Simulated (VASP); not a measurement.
## Sr3Zr2Ge9O9 (an interface model): single point with LDA

The system is Sr3Zr2Ge9O9 (an interface model).

```
O Ge Sr Zr
1.0
     3.97503    0.00000    0.00000
     0.00000    3.97503    0.00000
     0.00000    0.00000   24.53138
O Ge Sr Zr
9 9 3 2
Direct
  0.50000 0.00000 0.00000
  0.00000 0.50000 0.51883
  0.50000 0.50000 0.59017
  0.00000 0.50000 0.67479
  0.50000 0.00000 0.67479
  0.50000 0.50000 0.75942
  0.00000 0.50000 0.84404
  0.50000 0.00000 0.84404
  0.50000 0.50000 0.92866
  0.00000 0.00000 0.03026
  0.00000 0.50000 0.08755
  0.50000 0.50000 0.14484
  0.50000 0.00000 0.20213
  0.00000 0.00000 0.25942
  0.00000 0.50000 0.31671
  0.50000 0.50000 0.37399
  0.50000 0.00000 0.43128
  0.00000 0.00000 0.48857
  0.00000 0.00000 0.59017
  0.00000 0.00000 0.75942
  0.00000 0.00000 0.92866
  0.50000 0.50000 0.67479
  0.50000 0.50000 0.84404
```

```yaml
Program: VASP 6.6.1
Task: single point
Functional: LDA
Potentials_or_basis: VASP PAW LDA potentials, release 64 (O, Ge_d, Sr_sv, Zr_sv)
Cutoff: 520 eV
k_mesh: 5 × 5 × 2
Occupations: gaussian, width 0.05 eV
Spin: no spin polarisation
Dipole_correction: no
Further_INCAR_settings: ALGO = Normal; EDIFF = 1e-06; NBANDS = 134
```

```json
{
  "Pressure": "2.5 GPa",
  "Largest force": "4.648 eV/Å",
  "Band gap on the k mesh": "zero (bands 117 and 118 overlap by 0.35 eV)"
}
```

Forces on the atoms (eV/Å):
```
O    0.000  0.000  1.354
O    0.000  0.000 -1.354
O    0.000  0.000  0.448
O    0.000  0.000  0.230
O    0.000  0.000  0.242
O    0.000  0.000  0.000
O    0.000  0.000 -0.242
O    0.000  0.000 -0.230
O    0.000  0.000 -0.448
Ge   0.000  0.000  3.222
Ge   0.000  0.000  0.133
Ge   0.000  0.000 -0.339
Ge   0.000  0.000  0.103
Ge   0.000  0.000  0.000
Ge   0.000  0.000 -0.103
Ge   0.000  0.000  0.339
Ge   0.000  0.000 -0.133
Ge   0.000  0.000 -3.222
Sr   0.000  0.000  4.648
Sr   0.000  0.000  0.000
Sr   0.000  0.000 -4.648
Zr   0.000  0.000 -1.175
Zr   0.000  0.000  1.175
```

Stress tensor (GPa, compression positive):
```
0.08 0.00 0.00
0.00 0.08 0.00
0.00 0.00 7.41
```

Levels at points of the mesh, in eV from the Fermi level:
```tsv
k point	band 113	band 114	band 115	band 116	band 117	band 118	band 119	band 120	band 121	band 122
(0.00, 0.00, 0.00)	-0.27	-0.19	-0.19	-0.18	0.30	0.30	0.61	0.92	0.96	1.68
(0.00, 0.00, 0.50)	-0.27	-0.20	-0.20	-0.16	0.30	0.30	0.60	0.92	0.95	1.67
```

Run time: 38 min on 1 thread of Intel Xeon 8259CL, on a shared host, peak memory 0.65 GiB.
